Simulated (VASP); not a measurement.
Be2Sn, 3 atoms in the cell. It takes space group Fm-3m (No. 225, cubic). Conventional cell: a = 5.803 Å, b = 5.803 Å, c = 5.803 Å, α = 90.00°, β = 90.00°, γ = 90.00°. Within 3.3 Å of Sn (site symmetry m-3m) lie 8 Be at 2.51 Å. Within 3.3 Å of Be (site symmetry -43m) lie 4 Sn at 2.51 Å and 6 Be at 2.90 Å. 

* Program: VASP 6.6.1
* Task: single point
* Functional: PBE-based screened hybrid with 5 % exact exchange
* Potentials or basis: VASP PAW PBE potentials, release 64 (Sn_d, Be)
* Cutoff: 520 eV
* k mesh: 4 × 4 × 4
* Occupations: fermi-dirac, width 0.02 eV
* Spin: no spin polarisation
* Dipole correction: no
* Grid for exact exchange (PRECFOCK): Normal
* Share of exact exchange: 0.05
* Further INCAR settings: ALGO = Normal; EDIFF = 1e-06; NBANDS = 16
* Screening parameter: 0.2078 1/Å

Potentials or basis: VASP PAW PBE potentials, release 64 (Sn_d, Be).

The run is started by

```sh
$ cat potpaw_PBE.64/Sn_d/POTCAR potpaw_PBE.64/Be/POTCAR > POTCAR
$ cp INCAR.step1 INCAR
$ mpirun -np 1 vasp_std > vasp.out
$ cp INCAR.step2 INCAR
$ mpirun -np 1 vasp_std > vasp.out
```

Hardware: 1 thread of Intel Xeon 8481C, with other jobs on the host.

Q: Estimate the wall time of this run.

A: It took 3.3 min on 1 thread of Intel Xeon 8481C, on a shared host, peak memory 0.29 GiB. Counts: k points 8.
